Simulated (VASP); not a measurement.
Crystal: CuPd.

```
Cu Pd
1.0
     1.35458    0.78207    4.21896
    -1.35458    0.78207    4.21896
     0.00000   -1.56413    4.21896
Cu Pd
1 1
Direct
  0.00000 0.00000 0.00000
  0.50000 0.50000 0.50000
```

Base run:

* Program: VASP 6.6.1
* Functional: PBEsol
* Potentials or basis: VASP PAW PBE potentials, release 64 (Cu, Pd)
* Cutoff: 600 eV
* k mesh: 10 × 10 × 10
* Occupations: methfessel-paxton, width 0.1 eV
* Spin: no spin polarisation

Its results: band gap on the k mesh zero (an odd number of electrons rules out a gap without spin polarisation); pressure -3.8 GPa.

Task: The run is repeated on the same cell with these changes: k mesh from 10 × 10 × 10 to 3 × 3 × 3. What comes out?

Result: Band gap on the k mesh zero (an odd number of electrons rules out a gap without spin polarisation); pressure -2.5 GPa.

Caveats: some runs use coarse meshes; the PAW data sets were made with another functional, which shifts forces and pressure a little; the cell stands under tension (at least some runs).

Cost: of two timed runs behind this (PBEsol single point; inputs of 2 atoms), the shorter took 21 s of wall time and the longer 2.8 min, on one MPI rank of AMD EPYC (Zen 3) or Intel Xeon (Emerald Rapids). Launch command: `mpirun -np 1 vasp_std > vasp.out`. The hosts were shared with other jobs.
